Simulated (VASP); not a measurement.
Wanted: the native input for a VASP 6.6.1 run.

```
Task                   : single point
Functional             : PBE
Potentials or basis    : VASP PAW PBE potentials, release 64 (B, Pd)
Cutoff                 : 500 eV
k mesh                 : 6 × 6 × 4
Occupations            : gaussian, width 0.1 eV
Spin                   : collinear spin
Starting moments       : [0.0, 0.0, 0.0, 1.0] μB
Dipole correction      : no
Further INCAR settings : ALGO = Normal; EDIFF = 1e-06; NBANDS = 22
```

The structure of B3Pd lies in POSCAR:

```
B3Pd
1.0
    2.8937352525      0.0000000000      0.0000000000
   -1.4468676262      2.5060482405      0.0000000000
    0.0000000000      0.0000000000      4.8248507741
B Pd
3 1
Direct
    0.0000000000      0.0000000000      0.8390769955
    0.0000000000      0.0000000000      0.1609230045
    0.6666666667      0.3333333333      0.0000000000
    0.3333333333      0.6666666667      0.5000000000
```

The input as run:

INCAR

```
  PREC = Accurate
  ENCUT = 500
  EDIFF = 1E-6
  ISMEAR = 0
  SIGMA = 0.1
  LREAL = F
  LASPH = T
  NELM = 200
  ALGO = Normal
  ISIF = 2
  LWAVE = F
  LCHARG = T
  ISPIN = 2
  MAGMOM = 0 0 0 1
  LORBIT = 11
  LMAXMIX = 4
  GGA = PE
  LELF = T
  LVHAR = T
  NBANDS = 22
  GGA_COMPAT = F
```

KPOINTS

```
regular mesh
0
Gamma
  6 6 4
```

Potentials or basis: VASP PAW PBE potentials, release 64 (B, Pd).

The run is started by

```bash
$ cat potpaw_PBE.64/B/POTCAR potpaw_PBE.64/Pd/POTCAR > POTCAR
$ mpirun -np 1 vasp_std > vasp.out
```

Results of the run:

```
Pressure                                              : 0.2 GPa
Largest force                                         : 0.010 eV/Å
Net moment                                            : 0.00 μB per cell
Valence electrons inside the program's atomic spheres : B 1.94, 1.90 (each value once); Pd 9.59
```

Caveat: the k points lie up to 0.42 Å⁻¹ apart.

Wall time 57 s on 1 thread of Intel Xeon 8259CL, with other jobs on the host, peak memory 0.18 GiB.
